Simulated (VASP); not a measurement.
# RbIn (NaTl type) (Fd-3m) in VASP: notebook

The runs below take RbIn (NaTl type) through electric field gradients, single point, with PBE.

Everything below comes from runs of VASP 6.6.1. Logs are shortened: lines on timing, memory, paths and dates and some standing lists are left out, and cuts for length are marked.

## Step 1: The cell of the first run

It takes space group Fd-3m (No. 227, cubic). Conventional cell: a = 8.437 Å, b = 8.437 Å, c = 8.437 Å, α = 90.00°, β = 90.00°, γ = 90.00°. Within 4.8 Å of Rb (site symmetry -43m) lie 10 In at 3.65 to 4.22 Å and 4 Rb at 3.65 Å. Within 4.8 Å of In (site symmetry -43m) lie 10 Rb at 3.65 to 4.22 Å and 4 In at 3.65 Å.

## Step 2: Electric field gradients, PBE

Input file INCAR:

```
ALGO = Normal
EDIFF = 1E-8
ENCUT = 520
GGA = PE
ISIF = 2
ISMEAR = -1
LASPH = T
LCHARG = F
LEFG = T
LREAL = F
LWAVE = F
NBANDS = 30
NELM = 60
PREC = Accurate
SIGMA = 0.05
```

Input file KPOINTS:

```
k-points
0
Gamma
  7 7 7
```

Input file POSCAR:

```
RbIn
1.0
    0.0000000000      4.2184947032      4.2184947032
    4.2184947032      0.0000000000      4.2184947032
    4.2184947032      4.2184947032      0.0000000000
Rb In
2 2
Direct
    0.1250000000      0.1250000000      0.1250000000
   -0.1250000000     -0.1250000000     -0.1250000000
    0.3750000000      0.3750000000      0.3750000000
   -0.3750000000     -0.3750000000     -0.3750000000
```

Potentials or basis: VASP PAW PBE potentials, release 64 (Rb_sv, In_d).

Launch:

```sh
$ cat potpaw_PBE.64/Rb_sv/POTCAR potpaw_PBE.64/In_d/POTCAR > POTCAR
$ mpirun -np 1 vasp_std > vasp.out
```

OUTCAR:

```text
EDIFF = 1E-8
   ENCUT = 520
   GGA = PE
   ISIF = 2
   ISMEAR = -1
   LASPH = T
   LREAL = F
   NELM = 60
   PREC = Accurate

 ion  position               nearest neighbor table
   1  0.125  0.125  0.125-   2 3.65   2 3.65   2 3.65   3 3.65   3 3.65   3 3.65   3 3.65   2 3.65
                             4 4.22   4 4.22   4 4.22   4 4.22   4 4.22   4 4.22
   2  0.875  0.875  0.875-   4 3.65   4 3.65   4 3.65   1 3.65   1 3.65   1 3.65   4 3.65   1 3.65
                             3 4.22   3 4.22   3 4.22   3 4.22   3 4.22   3 4.22
   3  0.375  0.375  0.375-   1 3.65   1 3.65   1 3.65   4 3.65   4 3.65   4 3.65   4 3.65   1 3.65
                             2 4.22   2 4.22   2 4.22   2 4.22   2 4.22   2 4.22
   4  0.625  0.625  0.625-   3 3.65   3 3.65   3 3.65   2 3.65   2 3.65   2 3.65   3 3.65   2 3.65
                             1 4.22   1 4.22   1 4.22   1 4.22   1 4.22   1 4.22

  LATTYP: Found a face centered cubic cell.
 ALAT       =     8.4369894064

  Lattice vectors:

 A1 = (   0.0000000000,   4.2184947032,   4.2184947032)
 A2 = (   4.2184947032,   0.0000000000,   4.2184947032)
 A3 = (   4.2184947032,   4.2184947032,   0.0000000000)

Analysis of symmetry for initial positions (statically):
=====================================================================
 Subroutine PRICEL returns:
 Original cell was already a primitive cell.

 Routine SETGRP: Setting up the symmetry group for a
 face centered cubic supercell.

 Subroutine GETGRP returns: Found 48 space group operations
 (whereof 12 operations were pure point group operations)
 out of a pool of 48 trial point group operations.

The static configuration has the point symmetry D_3d.
 The point group associated with its full space group is O_h .

Analysis of symmetry for dynamics (positions and initial velocities):
=====================================================================
 Subroutine PRICEL returns:
 Original cell was already a primitive cell.

 Routine SETGRP: Setting up the symmetry group for a
 face centered cubic supercell.

 Subroutine GETGRP returns: Found 48 space group operations
 (whereof 12 operations were pure point group operations)
 out of a pool of 48 trial point group operations.

The dynamic configuration has the point symmetry D_3d.
 The point group associated with its full space group is O_h .

 Subroutine INISYM returns: Found 48 space group operations
 (whereof 12 operations are pure point group operations),
 and found     1 'primitive' translations

----------------------------------------------------------------------------------------

                                     Primitive cell

  volume of cell :     150.1421

  direct lattice vectors                    reciprocal lattice vectors
     0.000000000  4.218494703  4.218494703    -0.118525691  0.118525691  0.118525691
     4.218494703  0.000000000  4.218494703     0.118525691 -0.118525691  0.118525691
     4.218494703  4.218494703  0.000000000     0.118525691  0.118525691 -0.118525691

  length of vectors
     5.965852422  5.965852422  5.965852422     0.205292519  0.205292519  0.205292519

  position of ions in fractional coordinates (direct lattice)
     0.125000000  0.125000000  0.125000000
     0.875000000  0.875000000  0.875000000
     0.375000000  0.375000000  0.375000000
     0.625000000  0.625000000  0.625000000

  ion indices of the primitive-cell ions
   primitive index   ion index
                 1           1
                 2           2
                 3           3
                 4           4

----------------------------------------------------------------------------------------

 KPOINTS: k-points

Automatic generation of k-mesh.
 Grid dimensions read from file:
 generate k-points for:    7    7    7

 Generating k-lattice:

  Cartesian coordinates                     Fractional coordinates (reciprocal lattice)
    -0.016932242  0.016932242  0.016932242     0.142857143  0.000000000  0.000000000
     0.016932242 -0.016932242  0.016932242     0.000000000  0.142857143  0.000000000
     0.016932242  0.016932242 -0.016932242     0.000000000  0.000000000  0.142857143

[... 43 lines left out ...]
   ISTART =      0    job   : 0-new  1-cont  2-samecut
   ICHARG =      2    charge: 1-file 2-atom 10-const
   ISPIN  =      1    spin polarized calculation?
   LNONCOLLINEAR =      F non collinear calculations
   LSORBIT =      F    spin-orbit coupling
   LASPH  =      T    aspherical Exc in radial PAW
   ENCUT  =  520.0 eV  38.22 Ry    6.18 a.u.  11.09 11.09 11.09*2*pi/ulx,y,z
   NELM   =     60;   NELMIN=  2; NELMDL= -5     # of ELM steps
   EDIFF  = 0.1E-07   stopping-criterion for ELM
   LREAL  =      F    real-space projection
   EDIFFG = 0.1E-06   stopping-criterion for IOM
   NSW    =      0    number of steps for IOM
   IBRION =     -1    ionic relax: 0-MD 1-quasi-New 2-CG
   NFREE  =      0    steps in history (QN), initial steepest desc. (CG)
   ISIF   =      2    stress and relaxation
   ISYM   =      2    0-nonsym 1-usesym 2-fastsym
   POTIM  = 0.5000    time-step for ionic-motion
   TEBEG  =    0.0;   TEEND  =   0.0 temperature during run
   PSTRESS=    0.0 pullay stress
   NELECT =      44.0000    total number of electrons
   NUPDOWN=      -1.0000    fix difference up-down
   EMIN   =  10.00;   EMAX   =-10.00  energy-range for DOS
   EFERMI =   0.00;   METHOD = LEGACY
   ISMEAR =    -1;   SIGMA  =   0.05  broadening in eV -4-tet -1-fermi 0-gaus
   EFERMI_NEDOS =   21; number of points for ismear=-14 and -15
   IALGO  =     38    algorithm
   IMIX   =      4    mixing-type and parameters
     AMIX     =   0.40;   BMIX     =  1.00
     AMIX_MAG =   1.60;   BMIX_MAG =  1.00
  volume/ion in A,a.u.               =      37.54       253.30
  Fermi-wavevector in a.u.,A,eV,Ry     =   1.087406  2.054899 16.088221  1.182451
  Thomas-Fermi vector in A             =   2.223564
   LORBIT       =      0    0 simple, 1 ext, 2 COOP (PROOUT), +10 PAW based schemes
   GGA     = PE    functional components
   LHFCALC =     F    Hartree Fock is set to
   AEXX    =    0.0000 exact exchange contribution
   IVDW    =     0    specifies the selected vdW correction
   LEPSILON=     F    determine dielectric tensor
   LRPA    =     F    only Hartree local field effects (RPA)
 non-spin polarized calculation
  energy-cutoff  :      520.00
  volume of cell :      150.14
 maximum number of plane-waves:      4067
 NGX is ok and might be reduce to    48

 number of electron      44.0000008 magnetization

 Free energy of the ion-electron system (eV)
  ---------------------------------------------------
  ext. energy  EPLUGINS =         0.00000000
  ---------------------------------------------------
  free energy    TOTEN  =        -7.01411279 eV

  energy without entropy =       -7.00677975  energy(sigma->0) =       -7.01044627

 E-fermi :   3.1582     XC(G=0):  -8.3394

 val. band max:        3.1385586196   @ k =   0.1429   0.1429   0.0000
 cond. band min:       3.1656080512   @ k =   0.1429   0.0000   0.0000
 fundamental gap:      0.0270494316
 Fermi energy:         3.1581541480

 k-point     1 :       0.0000    0.0000    0.0000
  band No.  band energies     occupation
      1     -25.0028      2.00000
      2     -24.8569      2.00000
      3     -11.1638      2.00000
      4     -11.1638      2.00000
      5     -11.1638      2.00000
      6     -11.1476      2.00000
[... 649 lines left out ...]
     29       7.7286      0.00000
     30       8.0537      0.00000

------------------------ aborting loop because EDIFF is reached ----------------------------------------

  FORCE on cell =-STRESS in cart. coord.  units (eV):
  Direction    XX          YY          ZZ          XY          YZ          ZX
  --------------------------------------------------------------------------------------
  -------------------------------------------------------------------------------------
  Total        0.0259516      0.0259516      0.0259516      0.0000000      0.0000000      0.0000000
  in kB        0.2769313      0.2769313      0.2769313      0.0000000      0.0000000      0.0000000
  external PRESSURE =       0.2769313 kB  Pullay stress =       0.0000000 kB

 VOLUME and BASIS-vectors are now :
 -----------------------------------------------------------------------------
  energy-cutoff  :      520.00
  volume of cell :      150.14
      direct lattice vectors                 reciprocal lattice vectors
     0.000000000  4.218494703  4.218494703    -0.118525691  0.118525691  0.118525691
     4.218494703  0.000000000  4.218494703     0.118525691 -0.118525691  0.118525691
     4.218494703  4.218494703  0.000000000     0.118525691  0.118525691 -0.118525691

 POSITION                                       TOTAL-FORCE (eV/Angst)
 -----------------------------------------------------------------------------------
      1.05462      1.05462      1.05462         0.000000      0.000000      0.000000
      7.38237      7.38237      7.38237         0.000000      0.000000      0.000000
      3.16387      3.16387      3.16387         0.000000     -0.000000     -0.000000
      5.27312      5.27312      5.27312        -0.000000      0.000000      0.000000
 -----------------------------------------------------------------------------------
    total drift:                                0.000000      0.000000      0.000000

  FREE ENERGIE OF THE ION-ELECTRON SYSTEM (eV)
  ---------------------------------------------------
  free  energy   TOTEN  =        -7.0141127949 eV

  energy  without entropy=       -7.0067797463  energy(sigma->0) =       -7.01044627

 Electric field gradients (V/A^2)
---------------------------------------------------------------------
 ion       V_xx      V_yy      V_zz      V_xy      V_xz      V_yz
---------------------------------------------------------------------
   1       0.000    -0.000     0.000     0.000     0.000     0.000
   2       0.000     0.000     0.000     0.000     0.000     0.000
   3      -0.000     0.000     0.000    -0.002    -0.002    -0.002
   4      -0.000     0.000     0.000    -0.002    -0.002    -0.002
---------------------------------------------------------------------

 Electric field gradients after diagonalization (V/A^2)
 (convention: |V_zz| > |V_xx| > |V_yy|)
----------------------------------------------------------------------
 ion       V_xx      V_yy      V_zz     asymmetry (V_yy - V_xx)/ V_zz
----------------------------------------------------------------------
   1      -0.000    -0.000     0.000       0.000
   2      -0.000    -0.000     0.000       0.000
   3       0.002     0.002    -0.003       0.000
   4       0.002     0.002    -0.003       0.000
----------------------------------------------------------------------

           NMR quadrupolar parameters

 Cq : quadrupolar parameter    Cq=e*Q*V_zz/h
 eta: asymmetry parameters     (V_yy - V_xx)/ V_zz
 Q  : nuclear electric quadrupole moment in mb (millibarn)
----------------------------------------------------------------------
 ion       Cq(MHz)       eta       Q (mb)
----------------------------------------------------------------------
   1       0.000       0.000       1.000
   2       0.000       0.000       1.000
   3      -0.000       0.000       1.000
   4      -0.000       0.000       1.000
----------------------------------------------------------------------
```

Wall time 54 s (1 thread of Intel Xeon 6975P-C (Granite Rapids), shared host); peak memory 0.35 GiB.

Results:

```
Free energy                             : -7.0141 eV
Pressure                                : 0.0 GPa
Band gap on the k mesh                  : zero (bands 22 and 23 overlap by 0.51 eV)
Largest electric field gradient by atom : under 0.05 V/Å² on every atom
```

Caveat: spin-orbit coupling is left out, which moves the levels of the heavy elements.

## Step 3: Single point, PBE

POSCAR is that of step 2.

Input file INCAR.step1:

```
PREC     = Accurate       # precision mode
ENCUT    = 520            # plane-wave cutoff, eV
EDIFF    = 1E-6           # SCF threshold, eV
ISMEAR   = -1             # smearing method
SIGMA    = 0.05           # smearing width, eV
LREAL    = False          # projectors in reciprocal space
LASPH    = True           # aspherical terms in the spheres
NELM     = 80             # most SCF steps
ALGO     = Normal         # electronic algorithm
ISIF     = 2              # what is computed and relaxed
LWAVE    = False          # write WAVECAR
LCHARG   = True           # write CHGCAR
GGA      = PE             # functional
NBANDS   = 30             # bands
```

Input file KPOINTS.step1:

```
Automatic mesh
0
Gamma
  7 7 7
```

Input file INCAR.step2:

```
PREC     = Accurate       # precision mode
ENCUT    = 520            # plane-wave cutoff, eV
EDIFF    = 1E-6           # SCF threshold, eV
ISMEAR   = -5             # smearing method
SIGMA    = 0.05           # smearing width, eV
LREAL    = False          # projectors in reciprocal space
LASPH    = True           # aspherical terms in the spheres
NELM     = 80             # most SCF steps
ALGO     = Normal         # electronic algorithm
ISIF     = 2              # what is computed and relaxed
LWAVE    = False          # write WAVECAR
LCHARG   = False          # write CHGCAR
GGA      = PE             # functional
LORBIT   = 10             # projections on sites
NEDOS    = 1001           # points of the DOS
ICHARG   = 11             # starting density
```

Input file KPOINTS.step2:

```
Automatic mesh
0
Gamma
  11 11 11
```

Potentials or basis: VASP PAW PBE potentials, release 64 (Rb_sv, In_d).

Launch:

```sh
$ cat potpaw_PBE.64/Rb_sv/POTCAR potpaw_PBE.64/In_d/POTCAR > POTCAR
$ cp INCAR.step1 INCAR
$ cp KPOINTS.step1 KPOINTS
$ mpirun -np 1 vasp_std > vasp.out
$ cp INCAR.step2 INCAR
$ cp KPOINTS.step2 KPOINTS
$ mpirun -np 1 vasp_std > vasp.out
```

It took 2 min on 1 thread of Intel Xeon 6975P-C (Granite Rapids), shared host; peak memory 0.41 GiB.

It converged, with:

* Valence electrons inside the program's atomic spheres: Rb 7.32; In 11.29

Levels at points of the mesh, in eV from the Fermi level:
```tsv
k point	band 18	band 19	band 20	band 21	band 22	band 23	band 24	band 25	band 26
(0.00, 0.00, 0.00)	-12.06	-6.31	-2.29	0.18	0.18	0.18	1.32	1.32	1.32
```

Caveat: spin-orbit coupling is left out, which moves the levels of the heavy elements.

The gap in the log of VASP goes by the Fermi energy; the results here count the filled bands.